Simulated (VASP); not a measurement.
# As: single point with PBE

The system is As.

```
CELL_PARAMETERS angstrom
4.99871 0.00000 0.00000
-2.49935 4.32901 0.00000
0.00000 0.00000 4.67082
ATOMIC_POSITIONS crystal
As 0.33333 0.66667 0.00000
As 0.66667 0.33333 0.00000
As 0.00000 0.00000 0.50000
As 0.00000 0.00000 0.00000
```

The cell was generated, and may not be a known phase.

* Program: VASP 6.6.1
* Task: single point
* Functional: PBE
* Potentials or basis: VASP PAW PBE potentials, release 64 (As)
* Cutoff: 500 eV
* k mesh: 6 × 6 × 2
* Occupations: gaussian, width 0.1 eV
* Spin: no spin polarisation
* Dipole correction: no
* Further INCAR settings: ALGO = Normal; EDIFF = 1e-06; NBANDS = 18

```
Pressure               : 0.2 GPa
Band gap on the k mesh : zero (bands 10 and 11 overlap by 2.14 eV)
```

Levels at points of the mesh, in eV from the Fermi level:
```
           k point  band 7  band 8  band 9  band 10  band 11  band 12  band 13  band 14
(0.00, 0.00, 0.00)   -4.67   -3.37   -3.37    -0.97     0.78     0.78     1.49     4.45
(0.50, 0.00, 0.00)   -2.31   -1.29   -0.48    -0.37     0.17     0.47     1.94     2.22
(0.00, 0.00, 0.50)   -3.25   -3.25   -2.31    -1.31    -1.31     0.77     1.40     1.53
(0.50, 0.00, 0.50)   -1.60   -0.91   -0.90    -0.82     1.33     1.51     1.55     2.02
```

Run time: 25 s on 1 thread of Intel Xeon 8481C (shared host), peak memory 0.19 GiB.

Caveat: the k points lie up to 0.67 Å⁻¹ apart, too coarse for converged energies and pressures of a metal.
